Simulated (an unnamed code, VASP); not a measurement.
# Bi2Se3: VASP beside the unnamed code

Contents of INCAR:

```
ALGO = Normal
EDIFF = 1E-6
ENCUT = 520
GGA = PS
ISIF = 2
ISMEAR = 0
LASPH = T
LCHARG = F
LREAL = F
LWAVE = F
NBANDS = 32
NELM = 60
PREC = Accurate
SIGMA = 0.01
```

The input KPOINTS:

```
k-points
0
Gamma
  6 6 6
```

File POSCAR:

```
Bi2Se3
1.0
    2.0147177535      1.1631977570      9.2836842183
   -2.0147177535      1.1631977570      9.2836842183
    0.0000000000     -2.3263955139      9.2836842183
Bi Se
2 3
Direct
    0.4008000000      0.4008000000      0.4008000000
    0.5992000000      0.5992000000      0.5992000000
    0.0000000000      0.0000000000      0.0000000000
    0.2117000000      0.2117000000      0.2117000000
    0.7883000000      0.7883000000      0.7883000000
```

Input for the unnamed code:

```yaml
crystal:
  lattice:
    - [2.01471775351236, 1.1631977569700536, 9.283684218338111]
    - [-2.01471775351236, 1.1631977569700536, 9.283684218338111]
    - [0.0, -2.326395513940107, 9.283684218338111]
  atoms:
    - { symbol: Bi, position: [0.4008, 0.4008, 0.4008] }
    - { symbol: Bi, position: [0.5992, 0.5992, 0.5992] }
    - { symbol: Se, position: [0.0, 0.0, 0.0] }
    - { symbol: Se, position: [0.2117, 0.2117, 0.2117] }
    - { symbol: Se, position: [0.7883, 0.7883, 0.7883] }
basis:
  ecutwfc: 517.016338673772
kpoints:
  mp_grid:
    grid: [6, 6, 6]
hamiltonian:
  xc: pbesol
scf:
  occupations:
    method: fixed
output:
  stress: true
```

Alike in both runs: task single point; functional PBEsol; k mesh 6 × 6 × 6; no spin polarisation.

|  | VASP | unnamed code |
| --- | --- | --- |
| version | VASP 6.6.1 | unnamed code |
| potentials or method | VASP PAW PBE potentials, release 64 (Bi_d, Se), cutoff 520 eV | plane waves, PAW |
| occupations | gaussian, width 0.01 eV | fixed |
| valence electrons in the cell | 48 | 78 |

The unnamed code gave:

* pressure (GPa): 5.9

Problem. Which values does VASP return?

Solution. Pressure (GPa): 6.0.

VASP's potentials were made for PBE, not for PBEsol. VASP's potentials hold 48 valence electrons a cell and the unnamed code's 78, so a difference there can come from the potentials and not from the codes.

Neither program's run includes spin-orbit coupling.
